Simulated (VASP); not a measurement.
# ScAl3N4 (Cm) in VASP: single point with PBE

Aim: the single point of ScAl3N4 with PBE.

Everything below comes from runs of VASP 6.6.1. Logs are shortened: lines on timing, memory, paths and dates and some standing lists are left out, and cuts for length are marked.

### 1 The cell of the first run

Symmetry: Cm, No. 8, monoclinic system. Conventional cell: a = 11.630 Å, b = 3.233 Å, c = 5.634 Å, α = 90.00°, β = 118.93°, γ = 90.00°. Sc (site symmetry m) has 4 N at 2.02 to 2.08 Å within 2.7 Å. Al (site symmetry m) has 4 N at 1.87 to 1.98 Å within 2.5 Å. Al (site symmetry m) has 4 N at 1.92 to 1.98 Å within 2.5 Å. Al (site symmetry m) has 4 N at 1.89 to 1.96 Å within 2.5 Å. N (site symmetry m) has 3 Al at 1.93 to 1.94 Å and 1 Sc at 2.08 Å within 2.6 Å. N (site symmetry m) has 4 Al at 1.96 to 1.98 Å within 2.6 Å. N (site symmetry m) has 2 Al at 1.87 to 1.89 Å and 2 Sc at 2.02 Å within 2.5 Å. N (site symmetry m) has 3 Al at 1.92 Å and 1 Sc at 2.07 Å within 2.5 Å.

The cell was generated, and may not be a known phase.

### 2 Single point, PBE

Input file INCAR:

```
SYSTEM = ScAl3N4
ALGO = Normal
EDIFF = 1E-6
ENCUT = 600
GGA = PE
GGA_COMPAT = .False.
ISIF = 2
ISMEAR = 0
LASPH = .True.
LCHARG = .False.
LREAL = .False.
LWAVE = .False.
NBANDS = 30
NELM = 120
PREC = Accurate
SIGMA = 0.15
```

Input file KPOINTS:

```
k-points
0
Gamma
  4 4 3
  0 0 0
```

Input file POSCAR:

```
ScAl3N4
1.0
    5.8146490192     -1.6164560052     -0.0543532425
    5.8146490192      1.6164560052     -0.0543532425
   -2.6790088252      0.0000000000      4.9560815460
Sc Al N
1 3 4
Direct
    0.2556488762      0.2556488762      0.9253888986
    0.7503999521      0.7503999521      0.4145216463
    0.4963026539      0.4963026539      0.8254069933
    1.0032347312      1.0032347312      0.3395002128
    0.0508630650      0.0508630650      0.7198826585
    0.5560160908      0.5560160908      0.2193320938
    0.8175680887      0.8175680887      0.1718566091
    0.3079255820      0.3079255820      0.6220279475
```

Potentials or basis: VASP PAW PBE potentials, release 64 (Sc_sv, Al, N).

Command:

```console
$ cat potpaw_PBE.64/Sc_sv/POTCAR potpaw_PBE.64/Al/POTCAR potpaw_PBE.64/N/POTCAR > POTCAR
$ mpirun -np 1 vasp_std > vasp.out
```

OUTCAR:

```text
SYSTEM = ScAl3N4
   EDIFF = 1E-6
   ENCUT = 600
   GGA = PE
   ISIF = 2
   ISMEAR = 0
   LASPH = .True.
   LREAL = .False.
   NELM = 120
   PREC = Accurate

 ion  position               nearest neighbor table
   1  0.256  0.256  0.925-   7 2.02   7 2.02   8 2.07   5 2.08   3 3.11   4 3.14   4 3.14   4 3.18
                             2 3.22   2 3.22   3 3.22   3 3.22   2 3.28   2 3.28
   2  0.750  0.750  0.415-   7 1.87   8 1.92   8 1.92   6 1.98   3 3.12   3 3.12   4 3.14   4 3.14
                             4 3.17   3 3.20   1 3.22   1 3.22   1 3.28   1 3.28
   3  0.496  0.496  0.825-   8 1.92   5 1.93   5 1.93   6 1.98   1 3.11   2 3.12   2 3.12   2 3.20
                             4 3.21   4 3.21   1 3.22   1 3.22   4 3.28   4 3.28
   4  0.003  0.003  0.340-   7 1.89   5 1.94   6 1.96   6 1.96   1 3.14   1 3.14   2 3.14   2 3.14
                             2 3.17   1 3.18   3 3.21   3 3.21   3 3.28   3 3.28
   5  0.051  0.051  0.720-   3 1.93   3 1.93   4 1.94   1 2.08
   6  0.556  0.556  0.219-   4 1.96   4 1.96   2 1.98   3 1.98
   7  0.818  0.818  0.172-   2 1.87   4 1.89   1 2.02   1 2.02
   8  0.308  0.308  0.622-   2 1.92   2 1.92   3 1.92   1 2.07

  LATTYP: Found a base centered monoclinic cell.
 ALAT       =    11.6298061018
 B/A-ratio  =     0.2779850311
 C/A-ratio  =     0.4844286741
 COS(beta)  =    -0.4837253438

  Lattice vectors:

 A1 = (   5.8146490192,  -1.6164560052,  -0.0543532425)
 A2 = (   5.8146490192,   1.6164560052,  -0.0543532425)
 A3 = (  -2.6790088252,   0.0000000000,   4.9560815460)

Analysis of symmetry for initial positions (statically):
=====================================================================
 Subroutine PRICEL returns:
 Original cell was already a primitive cell.

 Routine SETGRP: Setting up the symmetry group for a
 base centered monoclinic supercell.

 Subroutine GETGRP returns: Found  2 space group operations
 (whereof  2 operations were pure point group operations)
 out of a pool of  4 trial point group operations.

The static configuration has the point symmetry C_1h.

Analysis of symmetry for dynamics (positions and initial velocities):
=====================================================================
 Subroutine PRICEL returns:
 Original cell was already a primitive cell.

 Routine SETGRP: Setting up the symmetry group for a
 base centered monoclinic supercell.

 Subroutine GETGRP returns: Found  2 space group operations
 (whereof  2 operations were pure point group operations)
 out of a pool of  4 trial point group operations.

The dynamic configuration has the point symmetry C_1h.

 Subroutine INISYM returns: Found  2 space group operations
 (whereof  2 operations are pure point group operations),
 and found     1 'primitive' translations

----------------------------------------------------------------------------------------

                                     Primitive cell

  volume of cell :      92.6949

  direct lattice vectors                    reciprocal lattice vectors
     5.814649019 -1.616456005 -0.054353243     0.086426414 -0.309318657  0.046717780
     5.814649019  1.616456005 -0.054353243     0.086426414  0.309318657  0.046717780
    -2.679008825  0.000000000  4.956081546     0.001895673  0.000000000  0.202797011

  length of vectors
     6.035397875  6.035397875  5.633811550     0.324546002  0.324546002  0.202805871

  position of ions in fractional coordinates (direct lattice)
     0.255648876  0.255648876  0.925388899
     0.750399952  0.750399952  0.414521646
     0.496302654  0.496302654  0.825406993
     0.003234731  0.003234731  0.339500213
     0.050863065  0.050863065  0.719882658
     0.556016091  0.556016091  0.219332094
     0.817568089  0.817568089  0.171856609
     0.307925582  0.307925582  0.622027948

  ion indices of the primitive-cell ions
   primitive index   ion index
                 1           1
                 2           2
                 3           3
                 4           4
                 5           5
                 6           6
                 7           7
                 8           8

----------------------------------------------------------------------------------------

 KPOINTS: k-points

Automatic generation of k-mesh.
 Grid dimensions read from file:
 generate k-points for:    4    4    3

 Generating k-lattice:

  Cartesian coordinates                     Fractional coordinates (reciprocal lattice)
     0.021606603 -0.077329664  0.011679445     0.250000000  0.000000000 -0.000000000
     0.021606603  0.077329664  0.011679445     0.000000000  0.250000000 -0.000000000
     0.000631891  0.000000000  0.067599004     0.000000000  0.000000000  0.333333333

  Length of vectors
     0.081136500  0.081136500  0.067601957

  Shift w.r.t. Gamma in fractional coordinates (k-lattice)
     0.000000000  0.000000000  0.000000000

 Subroutine IBZKPT returns following result:
 ===========================================

 Found     17 irreducible k-points:

 Following reciprocal coordinates:
            Coordinates               Weight
  0.000000  0.000000  0.000000      1.000000
  0.250000 -0.000000  0.000000      4.000000
  0.500000 -0.000000  0.000000      2.000000
  0.250000  0.250000  0.000000      2.000000
  0.500000  0.250000  0.000000      4.000000
 -0.250000  0.250000  0.000000      2.000000
[... 9 lines left out ...]
 -0.250000  0.500000  0.333333      4.000000
 -0.250000 -0.250000  0.333333      2.000000
   k-points           NKPTS =     17   k-points in BZ     NKDIM =     17   number of bands    NBANDS=     30
   number of dos      NEDOS =    301   number of ions     NIONS =      8
   total plane-waves  NPLWV = 110592
   dimension x,y,z NGX =    48 NGY =   48 NGZ =   48
   dimension x,y,z NGXF=    96 NGYF=   96 NGZF=   96
   ions per type =               1   3   4
   NGX,Y,Z   is equivalent  to a cutoff of  13.22, 13.22, 14.16 a.u.
   NGXF,Y,Z  is equivalent  to a cutoff of  26.44, 26.44, 28.33 a.u.
 SYSTEM =  ScAl3N4
   PREC   = accura    normal or accurate (medium, high low for compatibility)
   ISTART =      0    job   : 0-new  1-cont  2-samecut
   ICHARG =      2    charge: 1-file 2-atom 10-const
   ISPIN  =      1    spin polarized calculation?
   LNONCOLLINEAR =      F non collinear calculations
   LSORBIT =      F    spin-orbit coupling
   LASPH  =      T    aspherical Exc in radial PAW
   ENCUT  =  600.0 eV  44.10 Ry    6.64 a.u.  12.05 12.05 11.25*2*pi/ulx,y,z
   NELM   =    120;   NELMIN=  2; NELMDL= -5     # of ELM steps
   EDIFF  = 0.1E-05   stopping-criterion for ELM
   LREAL  =      F    real-space projection
   EDIFFG = 0.1E-04   stopping-criterion for IOM
   NSW    =      0    number of steps for IOM
   IBRION =     -1    ionic relax: 0-MD 1-quasi-New 2-CG
   NFREE  =      0    steps in history (QN), initial steepest desc. (CG)
   ISIF   =      2    stress and relaxation
   ISYM   =      2    0-nonsym 1-usesym 2-fastsym
   POTIM  = 0.5000    time-step for ionic-motion
   TEBEG  =    0.0;   TEEND  =   0.0 temperature during run
   PSTRESS=    0.0 pullay stress
   NELECT =      40.0000    total number of electrons
   NUPDOWN=      -1.0000    fix difference up-down
   EMIN   =  10.00;   EMAX   =-10.00  energy-range for DOS
   EFERMI =   0.00;   METHOD = LEGACY
   ISMEAR =     0;   SIGMA  =   0.15  broadening in eV -4-tet -1-fermi 0-gaus
   EFERMI_NEDOS =   21; number of points for ismear=-14 and -15
   IALGO  =     38    algorithm
   IMIX   =      4    mixing-type and parameters
     AMIX     =   0.40;   BMIX     =  1.00
     AMIX_MAG =   1.60;   BMIX_MAG =  1.00
  volume/ion in A,a.u.               =      11.59        78.19
  Fermi-wavevector in a.u.,A,eV,Ry     =   1.237114  2.337806 20.823034  1.530450
  Thomas-Fermi vector in A             =   2.371694
   LORBIT       =      0    0 simple, 1 ext, 2 COOP (PROOUT), +10 PAW based schemes
   GGA     = PE    functional components
   LHFCALC =     F    Hartree Fock is set to
   AEXX    =    0.0000 exact exchange contribution
   IVDW    =     0    specifies the selected vdW correction
   LEPSILON=     F    determine dielectric tensor
   LRPA    =     F    only Hartree local field effects (RPA)
 non-spin polarized calculation
 Gauss-broadening in eV      SIGMA  =   0.15
  energy-cutoff  :      600.00
  volume of cell :       92.69
 maximum number of plane-waves:      3111
   NGX = 25   NGY = 25   NGZ = 23

 number of electron      40.0000002 magnetization

 Free energy of the ion-electron system (eV)
  ---------------------------------------------------
  ext. energy  EPLUGINS =         0.00000000
  ---------------------------------------------------
  free energy    TOTEN  =       -61.92619622 eV

  energy without entropy =      -61.92619622  energy(sigma->0) =      -61.92619622

 E-fermi :   5.6226     XC(G=0): -10.7211

 val. band max:        4.8273010048   @ k =   0.0000   0.0000   0.3333
 cond. band min:       8.4542586950   @ k =   0.0000   0.0000   0.0000
 fundamental gap:      3.6269576902
 Fermi energy:         5.6225922894

 k-point     1 :       0.0000    0.0000    0.0000
  band No.  band energies     occupation
      1     -41.7682      2.00000
      2     -20.5764      2.00000
      3     -20.5602      2.00000
      4     -20.4052      2.00000
      5      -9.3720      2.00000
      6      -7.6177      2.00000
[... 22 lines left out ...]
     29      13.7469      0.00000
     30      14.8136      0.00000

 k-point     2 :       0.2500   -0.0000    0.0000
  band No.  band energies     occupation
      1     -41.7533      2.00000
      2     -20.6130      2.00000
      3     -20.5587      2.00000
      4     -20.5086      2.00000
      5      -8.8222      2.00000
      6      -7.5082      2.00000
[... 22 lines left out ...]
     29      13.5122      0.00000
     30      14.0341      0.00000

 k-point     3 :       0.5000   -0.0000    0.0000
  band No.  band energies     occupation
      1     -41.7385      2.00000
      2     -20.7801      2.00000
      3     -20.5417      2.00000
      4     -20.4899      2.00000
      5      -7.7845      2.00000
      6      -7.5948      2.00000
[... 451 lines left out ...]
     29      13.3006      0.00000
     30      14.1442      0.00000

 k-point    17 :      -0.2500   -0.2500    0.3333
  band No.  band energies     occupation
      1     -41.7681      2.00000
      2     -20.5773      2.00000
      3     -20.5621      2.00000
      4     -20.4052      2.00000
      5      -9.0574      2.00000
      6      -7.9644      2.00000
[... 22 lines left out ...]
     29      13.2971      0.00000
     30      14.1834      0.00000

------------------------ aborting loop because EDIFF is reached ----------------------------------------

  FORCE on cell =-STRESS in cart. coord.  units (eV):
  Direction    XX          YY          ZZ          XY          YZ          ZX
  --------------------------------------------------------------------------------------
  -------------------------------------------------------------------------------------
  Total       -0.0107953     -0.3149484     -0.1841456      0.0000000      0.0000000      0.0254567
  in kB       -0.1865901     -5.4436995     -3.1828486      0.0000000      0.0000000      0.4400044
  external PRESSURE =      -2.9377127 kB  Pullay stress =       0.0000000 kB

 VOLUME and BASIS-vectors are now :
 -----------------------------------------------------------------------------
  energy-cutoff  :      600.00
  volume of cell :       92.69
      direct lattice vectors                 reciprocal lattice vectors
     5.814649019 -1.616456005 -0.054353243     0.086426414 -0.309318657  0.046717780
     5.814649019  1.616456005 -0.054353243     0.086426414  0.309318657  0.046717780
    -2.679008825  0.000000000  4.956081546     0.001895673  0.000000000  0.202797011

 POSITION                                       TOTAL-FORCE (eV/Angst)
 -----------------------------------------------------------------------------------
      0.49389      0.00000      4.55851        -0.020480      0.000000      0.003872
      7.61612      0.00000      1.97283         0.011838      0.000000     -0.011420
      3.56038      0.00000      4.03683         0.038911      0.000000     -0.039568
     -0.87191      0.00000      1.68224        -0.009547      0.000000      0.062568
     -1.33707      0.00000      3.56227        -0.111586      0.000000     -0.040171
      5.87848      0.00000      1.02659         0.043269      0.000000      0.031524
      9.04734      0.00000      0.76286         0.029263      0.000000      0.070455
      1.91454      0.00000      3.04935         0.018332      0.000000     -0.077260
 -----------------------------------------------------------------------------------
    total drift:                                0.000097     -0.000000      0.000836

  FREE ENERGIE OF THE ION-ELECTRON SYSTEM (eV)
  ---------------------------------------------------
  free  energy   TOTEN  =       -61.9261962235 eV

  energy  without entropy=      -61.9261962235  energy(sigma->0) =      -61.92619622
```

Run time: 82 s. Hardware: 1 thread of Intel Xeon 8481C, shared host; peak memory 0.35 GiB.

What came out:

```yaml
Free_energy: -61.9262 eV
Pressure: -0.3 GPa
Largest_force: 0.119 eV/Å
Band_gap_on_the_k_mesh: 3.63 eV (least direct gap 3.67 eV)
```

Forces in eV/Å, atoms in the order of the input:
```
Sc  -0.020  0.000  0.004
Al   0.012  0.000 -0.011
Al   0.039  0.000 -0.040
Al  -0.010  0.000  0.063
N   -0.112  0.000 -0.040
N    0.043  0.000  0.032
N    0.029  0.000  0.070
N    0.018  0.000 -0.077
```

Stress tensor (GPa, compression positive):
```
-0.02  0.00  0.04
 0.00 -0.54  0.00
 0.04  0.00 -0.32
```

Caveat: the k points lie up to 0.51 Å⁻¹ apart. A k mesh can miss the band edges.
